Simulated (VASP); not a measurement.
# BeFe2N2 (P-4m2) in VASP: a series of runs

The runs below take BeFe2N2 through single point, relaxation of cell and atoms, with PBE.

Everything below comes from runs of VASP 6.6.1. Logs are shortened: lines on timing, memory, paths and dates and some standing lists are left out, and cuts for length are marked.

## Step 1: The cell of the first run

It takes space group P-4m2 (No. 115, tetragonal). Conventional cell: a = 3.236 Å, b = 3.236 Å, c = 4.324 Å, α = 90.00°, β = 90.00°, γ = 90.00°. Within 2.6 Å of Be (site symmetry -4m2) lie 4 N at 1.95 Å and 2 Fe at 2.16 Å. Fe (site symmetry -4m2) has 4 N at 1.94 Å and 4 Fe at 2.29 Å within 2.6 Å. Fe (site symmetry -4m2) has 4 N at 1.94 Å and 2 Be at 2.16 Å and 4 Fe at 2.29 Å within 2.6 Å. N (site symmetry 2mm) has 4 Fe at 1.94 Å and 2 Be at 1.95 Å within 2.6 Å.

## Step 2: Single point, PBE (atoms taken out)

INCAR reads:

```
SYSTEM = BeFe2N2
ALGO = Fast
EDIFF = 1E-6
ENCUT = 520
GGA = PE
ISIF = 2
ISMEAR = 0
LASPH = .True.
LCHARG = .False.
LREAL = .False.
LWAVE = .False.
NBANDS = 22
NELM = 80
PREC = Accurate
SIGMA = 0.1
```

KPOINTS reads:

```
k-points
0
Gamma
  12 12 10
  0 0 0
```

POSCAR reads:

```
BeFe2N2
1.0
    3.2361810276      0.0000000000      0.0000000000
    0.0000000000      3.2361810276      0.0000000000
    0.0000000000      0.0000000000      4.3244088075
Be Fe N
1 2 2
Direct
    0.0000000000      0.0000000000      0.0000000000
    0.5000000000      0.5000000000      0.5000000000
    0.0000000000      0.0000000000      0.5000000000
    0.5000000000      0.0000000000      0.7479667238
    0.0000000000      0.5000000000      0.2520332762
```

Potentials or basis: VASP PAW PBE potentials, release 64 (Be, Fe, N).

Command:

```bash
cat potpaw_PBE.64/Be/POTCAR potpaw_PBE.64/Fe/POTCAR potpaw_PBE.64/N/POTCAR > POTCAR
mpirun -np 1 vasp_std > vasp.out
```

OUTCAR:

```text
SYSTEM = BeFe2N2
   EDIFF = 1E-6
   ENCUT = 520
   GGA = PE
   ISIF = 2
   ISMEAR = 0
   LASPH = .True.
   LREAL = .False.
   NELM = 80
   PREC = Accurate

 ion  position               nearest neighbor table
   1  0.000  0.000  0.000-   4 1.95   5 1.95   5 1.95   4 1.95   3 2.16   3 2.16
   2  0.500  0.500  0.500-   4 1.94   5 1.94   4 1.94   5 1.94   3 2.29   3 2.29   3 2.29   3 2.29

   3  0.000  0.000  0.500-   4 1.94   5 1.94   5 1.94   4 1.94   1 2.16   1 2.16   2 2.29   2 2.29
                             2 2.29   2 2.29
   4  0.500  0.000  0.748-   2 1.94   3 1.94   2 1.94   3 1.94   1 1.95   1 1.95
   5  0.000  0.500  0.252-   2 1.94   3 1.94   3 1.94   2 1.94   1 1.95   1 1.95

  LATTYP: Found a simple tetragonal cell.
 ALAT       =     3.2361810276
 C/A-ratio  =     1.3362691304

  Lattice vectors:

 A1 = (   3.2361810276,   0.0000000000,   0.0000000000)
 A2 = (   0.0000000000,   3.2361810276,   0.0000000000)
 A3 = (   0.0000000000,   0.0000000000,   4.3244088075)

Analysis of symmetry for initial positions (statically):
=====================================================================
 Subroutine PRICEL returns:
 Original cell was already a primitive cell.

 Routine SETGRP: Setting up the symmetry group for a
 simple tetragonal supercell.

 Subroutine GETGRP returns: Found  8 space group operations
 (whereof  8 operations were pure point group operations)
 out of a pool of 16 trial point group operations.

The static configuration has the point symmetry D_2d.

Analysis of symmetry for dynamics (positions and initial velocities):
=====================================================================
 Subroutine PRICEL returns:
 Original cell was already a primitive cell.

 Routine SETGRP: Setting up the symmetry group for a
 simple tetragonal supercell.

 Subroutine GETGRP returns: Found  8 space group operations
 (whereof  8 operations were pure point group operations)
 out of a pool of 16 trial point group operations.

The dynamic configuration has the point symmetry D_2d.

 Subroutine INISYM returns: Found  8 space group operations
 (whereof  8 operations are pure point group operations),
 and found     1 'primitive' translations

----------------------------------------------------------------------------------------

                                     Primitive cell

  volume of cell :      45.2890

  direct lattice vectors                    reciprocal lattice vectors
     3.236181028  0.000000000  0.000000000     0.309006199  0.000000000  0.000000000
     0.000000000  3.236181028  0.000000000     0.000000000  0.309006199  0.000000000
     0.000000000  0.000000000  4.324408808     0.000000000  0.000000000  0.231245482

  length of vectors
     3.236181028  3.236181028  4.324408808     0.309006199  0.309006199  0.231245482

  position of ions in fractional coordinates (direct lattice)
     0.000000000  0.000000000  0.000000000
     0.500000000  0.500000000  0.500000000
     0.000000000  0.000000000  0.500000000
     0.500000000  0.000000000  0.747966724
     0.000000000  0.500000000  0.252033276

  ion indices of the primitive-cell ions
   primitive index   ion index
                 1           1
                 2           2
                 3           3
                 4           4
                 5           5

----------------------------------------------------------------------------------------

 KPOINTS: k-points

Automatic generation of k-mesh.
 Grid dimensions read from file:
 generate k-points for:   12   12   10

 Generating k-lattice:

  Cartesian coordinates                     Fractional coordinates (reciprocal lattice)
     0.025750517  0.000000000  0.000000000     0.083333333  0.000000000  0.000000000
     0.000000000  0.025750517  0.000000000     0.000000000  0.083333333  0.000000000
     0.000000000  0.000000000  0.023124548     0.000000000  0.000000000  0.100000000

  Length of vectors
     0.025750517  0.025750517  0.023124548

  Shift w.r.t. Gamma in fractional coordinates (k-lattice)
     0.000000000  0.000000000  0.000000000

 Subroutine IBZKPT returns following result:
 ===========================================

 Found    168 irreducible k-points:

 Following reciprocal coordinates:
            Coordinates               Weight
  0.000000  0.000000  0.000000      1.000000
  0.083333  0.000000  0.000000      4.000000
  0.166667  0.000000  0.000000      4.000000
  0.250000  0.000000  0.000000      4.000000
  0.333333  0.000000  0.000000      4.000000
  0.416667  0.000000  0.000000      4.000000
[... 16 lines left out ...]
  0.333333  0.333333  0.000000      4.000000
  0.416667  0.333333  0.000000      8.000000
 [... further k-points ...]
   k-points           NKPTS =    168   k-points in BZ     NKDIM =    168   number of bands    NBANDS=     22
   number of dos      NEDOS =    301   number of ions     NIONS =      5
   total plane-waves  NPLWV =  18432
   dimension x,y,z NGX =    24 NGY =   24 NGZ =   32
   dimension x,y,z NGXF=    48 NGYF=   48 NGZF=   64
   ions per type =               1   2   2
   NGX,Y,Z   is equivalent  to a cutoff of  12.33, 12.33, 12.30 a.u.
   NGXF,Y,Z  is equivalent  to a cutoff of  24.66, 24.66, 24.60 a.u.
 SYSTEM =  BeFe2N2
   PREC   = accura    normal or accurate (medium, high low for compatibility)
   ISTART =      0    job   : 0-new  1-cont  2-samecut
   ICHARG =      2    charge: 1-file 2-atom 10-const
   ISPIN  =      1    spin polarized calculation?
   LNONCOLLINEAR =      F non collinear calculations
   LSORBIT =      F    spin-orbit coupling
   LASPH  =      T    aspherical Exc in radial PAW
   ENCUT  =  520.0 eV  38.22 Ry    6.18 a.u.   6.02  6.02  8.04*2*pi/ulx,y,z
   NELM   =     80;   NELMIN=  2; NELMDL= -5     # of ELM steps
   EDIFF  = 0.1E-05   stopping-criterion for ELM
   LREAL  =      F    real-space projection
   EDIFFG = 0.1E-04   stopping-criterion for IOM
   NSW    =      0    number of steps for IOM
   IBRION =     -1    ionic relax: 0-MD 1-quasi-New 2-CG
   NFREE  =      0    steps in history (QN), initial steepest desc. (CG)
   ISIF   =      2    stress and relaxation
   ISYM   =      2    0-nonsym 1-usesym 2-fastsym
   POTIM  = 0.5000    time-step for ionic-motion
   TEBEG  =    0.0;   TEEND  =   0.0 temperature during run
   PSTRESS=    0.0 pullay stress
   NELECT =      28.0000    total number of electrons
   NUPDOWN=      -1.0000    fix difference up-down
   EMIN   =  10.00;   EMAX   =-10.00  energy-range for DOS
   EFERMI =   0.00;   METHOD = LEGACY
   ISMEAR =     0;   SIGMA  =   0.10  broadening in eV -4-tet -1-fermi 0-gaus
   EFERMI_NEDOS =   21; number of points for ismear=-14 and -15
   IALGO  =     68    algorithm
   IMIX   =      4    mixing-type and parameters
     AMIX     =   0.40;   BMIX     =  1.00
     AMIX_MAG =   1.60;   BMIX_MAG =  1.00
  volume/ion in A,a.u.               =       9.06        61.12
  Fermi-wavevector in a.u.,A,eV,Ry     =   1.394644  2.635495 26.463769  1.945032
  Thomas-Fermi vector in A             =   2.518173
   LORBIT       =      0    0 simple, 1 ext, 2 COOP (PROOUT), +10 PAW based schemes
   GGA     = PE    functional components
   LHFCALC =     F    Hartree Fock is set to
   AEXX    =    0.0000 exact exchange contribution
   IVDW    =     0    specifies the selected vdW correction
   LEPSILON=     F    determine dielectric tensor
   LRPA    =     F    only Hartree local field effects (RPA)
 non-spin polarized calculation
 RMM-DIIS sequential band-by-band and
 Gauss-broadening in eV      SIGMA  =   0.10
  energy-cutoff  :      520.00
  volume of cell :       45.29
 maximum number of plane-waves:      1248
   NGX = 13   NGY = 13   NGZ = 17

 number of electron      28.0000000 magnetization

 Free energy of the ion-electron system (eV)
  ---------------------------------------------------
  ext. energy  EPLUGINS =         0.00000000
  ---------------------------------------------------
  free energy    TOTEN  =       -36.68411628 eV

  energy without entropy =      -36.67323287  energy(sigma->0) =      -36.67867458

 E-fermi :   6.6495     XC(G=0): -12.0472

 val. band max:        6.6472928975   @ k =   0.4167   0.4167   0.4000
 cond. band min:       6.6547609346   @ k =   0.4167   0.3333   0.2000
 fundamental gap:      0.0074680371
 Fermi energy:         6.6494683505

 k-point     1 :       0.0000    0.0000    0.0000
  band No.  band energies     occupation
      1     -10.7494      2.00000
      2      -9.0982      2.00000
      3      -1.1218      2.00000
      4       0.2907      2.00000
      5       0.4876      2.00000
      6       0.4876      2.00000
[... 14 lines left out ...]
     21      15.2355      0.00000
     22      15.2380      0.00000

 k-point     2 :       0.0833    0.0000    0.0000
  band No.  band energies     occupation
      1     -10.6982      2.00000
      2      -9.0956      2.00000
      3      -1.0545      2.00000
      4       0.3386      2.00000
      5       0.3968      2.00000
      6       0.4933      2.00000
[... 14 lines left out ...]
     21      15.2354      0.00000
     22      15.2954      0.00000

 k-point     3 :       0.1667    0.0000    0.0000
  band No.  band energies     occupation
      1     -10.5506      2.00000
      2      -9.0940      2.00000
      3      -0.8758      2.00000
      4       0.1447      2.00000
      5       0.4964      2.00000
      6       0.5131      2.00000
[... 14 lines left out ...]
     21      15.1923      0.00000
     22      15.4244      0.00000

 k-point     4 :       0.2500    0.0000    0.0000
  band No.  band energies     occupation
      1     -10.3244      2.00000
      2      -9.1112      2.00000
      3      -0.7245      2.00000
      4      -0.0391      2.00000
      5       0.5500      2.00000
      6       0.6006      2.00000
[... 14 lines left out ...]
     21      14.9041      0.00000
     22      15.5190      0.00000

 k-point     5 :       0.3333    0.0000    0.0000
  band No.  band energies     occupation
      1     -10.0490      2.00000
      2      -9.1716      2.00000
      3      -0.8622      2.00000
      4       0.0824      2.00000
      5       0.4751      2.00000
      6       0.5992      2.00000
[... 14 lines left out ...]
     21      14.3044      0.00000
     22      15.5418      0.00000

 k-point     6 :       0.4167    0.0000    0.0000
  band No.  band energies     occupation
      1      -9.7630      2.00000
      2      -9.2961      2.00000
      3      -1.0714      2.00000
      4       0.0439      2.00000
      5       0.6448      2.00000
      6       0.6909      2.00000
[... 14 lines left out ...]
     21      13.6088      0.00000
     22      15.4975      0.00000

 k-point     7 :       0.5000    0.0000    0.0000
  band No.  band energies     occupation
      1      -9.5410      2.00000
      2      -9.4577      2.00000
      3      -1.1555      2.00000
      4      -0.0174      2.00000
      5       0.6639      2.00000
      6       0.9243      2.00000
[... 324 lines left out ...]
      6       0.6462      2.00000
[... 14 lines left out ...]
     21      13.7347      0.00000
     22      15.0254      0.00000

 k-point    21 :       0.4167    0.2500    0.0000
  band No.  band energies     occupation
      1      -9.4930      2.00000
      2      -9.1532      2.00000
      3      -1.3746      2.00000
      4      -0.1963      2.00000
      5       0.6093      2.00000
      6       0.9879      2.00000
[... 14 lines left out ...]
     21      14.0392      0.00000
     22      15.0445      0.00000

 k-point    22 :       0.5000    0.2500    0.0000
  band No.  band energies     occupation
      1      -9.3163      2.00000
      2      -9.2692      2.00000
      3      -1.4419      2.00000
      4      -0.2708      2.00000
      5       0.6167      2.00000
      6       1.2108      2.00000
[... 14 lines left out ...]
     21      14.1569      0.00000
     22      15.0611      0.00000

 k-point    23 :       0.3333    0.3333    0.0000
  band No.  band energies     occupation
      1      -9.5276      2.00000
      2      -9.0649      2.00000
      3      -1.4032      2.00000
      4      -0.1933      2.00000
      5       0.6267      2.00000
      6       0.9091      2.00000
[... 14 lines left out ...]
     21      14.4639      0.00000
     22      14.9406      0.00000

 k-point    24 :       0.4167    0.3333    0.0000
  band No.  band energies     occupation
      1      -9.3362      2.00000
      2      -9.0923      2.00000
      3      -1.5637      2.00000
      4      -0.3521      2.00000
      5       0.6518      2.00000
      6       1.2521      2.00000
[... 14 lines left out ...]
     21      14.8683      0.00000
     22      14.9924      0.00000

 [... further k-points ...]
[... 5 lines left out ...]
  --------------------------------------------------------------------------------------
  -------------------------------------------------------------------------------------
  Total        0.3121600      0.3121600      0.3115261      0.0000000      0.0000000      0.0000000
  in kB       11.0432133     11.0432133     11.0207899      0.0000000      0.0000000      0.0000000
  external PRESSURE =      11.0357389 kB  Pullay stress =       0.0000000 kB

 VOLUME and BASIS-vectors are now :
 -----------------------------------------------------------------------------
  energy-cutoff  :      520.00
  volume of cell :       45.29
      direct lattice vectors                 reciprocal lattice vectors
     3.236181028  0.000000000  0.000000000     0.309006199  0.000000000  0.000000000
     0.000000000  3.236181028  0.000000000     0.000000000  0.309006199  0.000000000
     0.000000000  0.000000000  4.324408808     0.000000000  0.000000000  0.231245482

 POSITION                                       TOTAL-FORCE (eV/Angst)
 -----------------------------------------------------------------------------------
      0.00000      0.00000      0.00000        -0.000000     -0.000000      0.000000
      1.61809      1.61809      2.16220        -0.000000      0.000000      0.000000
      0.00000      0.00000      2.16220        -0.000000     -0.000000      0.000000
      1.61809      0.00000      3.23451         0.000000     -0.000000      0.135406
      0.00000      1.61809      1.08989        -0.000000     -0.000000     -0.135406
 -----------------------------------------------------------------------------------
    total drift:                                0.000000      0.000000     -0.000000

  FREE ENERGIE OF THE ION-ELECTRON SYSTEM (eV)
  ---------------------------------------------------
  free  energy   TOTEN  =       -36.6841162780 eV

  energy  without entropy=      -36.6732328727  energy(sigma->0) =      -36.67867458
```

Wall time 1.8 min (1 thread of Oxide Virtual Turin-like, shared host); peak memory 0.24 GiB.

What came out:

```
Free energy            : -36.6841 eV
Pressure               : 1.1 GPa
Largest force          : 0.135 eV/Å
Band gap on the k mesh : zero (bands 14 and 15 overlap by 0.65 eV)
```

Forces on the atoms (eV/Å):
```
Be   0.000  0.000  0.000
Fe   0.000  0.000  0.000
Fe   0.000  0.000  0.000
N    0.000  0.000  0.135
N    0.000  0.000 -0.135
```

Levels at points of the mesh, in eV from the Fermi level:
| k point | band 11 | band 12 | band 13 | band 14 | band 15 | band 16 | band 17 | band 18 |
| --- | --- | --- | --- | --- | --- | --- | --- | --- |
| (0.00, 0.00, 0.00) | -0.42 | 0.01 | 0.01 | 0.10 | 0.29 | 1.34 | 1.46 | 2.13 |
| (0.50, 0.00, 0.00) | -1.96 | -1.91 | -1.46 | -0.94 | 0.67 | 1.07 | 1.32 | 1.72 |
| (0.50, 0.50, 0.00) | -2.81 | -2.66 | -0.90 | -0.18 | -0.18 | -0.17 | 1.09 | 1.44 |
| (0.00, 0.00, 0.50) | -0.46 | 0.29 | 0.40 | 0.40 | 0.71 | 1.46 | 1.54 | 1.54 |
| (0.50, 0.00, 0.50) | -1.90 | -1.73 | -1.49 | -1.09 | 1.26 | 1.59 | 1.85 | 1.92 |
| (0.50, 0.50, 0.50) | -2.63 | -2.23 | -1.21 | -0.77 | -0.19 | -0.19 | 1.25 | 1.55 |

Caveat: the cell differs from its parent crystal (atoms taken out); the run has no spin polarisation.

(Continued in part 2 of 3.)

The gap in the log of VASP goes by the Fermi energy; the results here count the filled bands.